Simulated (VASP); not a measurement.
A run of VASP 6.6.1:

INCAR

```
  PREC = Accurate
  ENCUT = 500
  EDIFF = 1E-6
  ISMEAR = 0
  SIGMA = 0.05
  LREAL = F
  LASPH = T
  NELM = 200
  ALGO = Normal
  ISIF = 2
  LWAVE = F
  LCHARG = F
  MAGMOM = 0 0 0 0 0 0
  LORBIT = 11
  LSORBIT = T
  GGA_COMPAT = F
  LORBMOM = T
  LMAXMIX = 4
  GGA = PE
  NBANDS = 25
```

The input KPOINTS:

```
Automatic mesh
0
Gamma
  8 8 8
```

The input POSCAR:

```
HfB
1.0
    0.0000000000      2.3100005622      2.3100005622
    2.3100005622      0.0000000000      2.3100005622
    2.3100005622      2.3100005622      0.0000000000
Hf B
1 1
Direct
    0.5000000000      0.5000000000      0.5000000000
    0.0000000000      0.0000000000      0.0000000000
```

Potentials or basis: VASP PAW PBE potentials, release 64 (Hf_pv, B).

Run with:

```console
$ cat potpaw_PBE.64/Hf_pv/POTCAR potpaw_PBE.64/B/POTCAR > POTCAR
$ mpirun -np 1 vasp_ncl > vasp.out
```

Hardware: 1 thread of Intel Xeon 8481C, with other jobs on the host.

Q: Estimate the wall time of this run.

A: Wall time 39 s on 1 thread of Intel Xeon 8481C, on a shared host, peak memory 0.21 GiB. Counts: scf iterations 13, k points 29.
